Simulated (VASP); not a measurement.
# C: single point with PBE

C:

```
CELL_PARAMETERS angstrom
1.31961 -2.08627 0.00000
1.31961 2.08627 0.00000
0.00000 0.00000 8.70702
ATOMIC_POSITIONS crystal
C 0.08333 0.91667 0.75030
C 0.58333 0.41667 0.24970
C 0.91667 0.08333 0.24970
C 0.41667 0.58333 0.75030
```

This cell differs from its parent crystal: normal strain along x +0.0700, normal strain along y -0.0233.

```json
{"Program": "VASP 6.6.1", "Task": "single point", "Functional": "PBE", "Potentials or basis": "VASP PAW PBE potentials, release 64 (C)", "Cutoff": "520 eV", "k mesh": "18 × 18 × 6", "Occupations": "gaussian, width 0.15 eV", "Spin": "no spin polarisation", "Dipole correction": "no", "Further INCAR settings": "ALGO = Normal; EDIFF = 1e-06; NBANDS = 16"}
```

```yaml
Pressure: -10.9 GPa
Largest_force: 0.792 eV/Å
```

Forces in eV/Å, atoms in the order of the input:
```
C    0.000  0.792  0.000
C    0.000  0.792  0.000
C    0.000 -0.792  0.000
C    0.000 -0.792  0.000
```

Stress tensor (GPa, compression positive):
```
-44.50   0.00   0.00
  0.00  11.92   0.00
  0.00   0.00  -0.03
```

Run time: 86 s on 1 thread of Intel(R) Xeon(R) 6975P-C (Granite Rapids) (shared host), peak memory 0.3 GiB.

Caveat: the cell differs from its parent crystal (normal strain along x +0.0700, normal strain along y -0.0233); the stress differs along the axes, from -44 to 12 GPa; this functional lacks dispersion, which binds layers or chains, so the pressure and a relaxed spacing across them are unreliable.
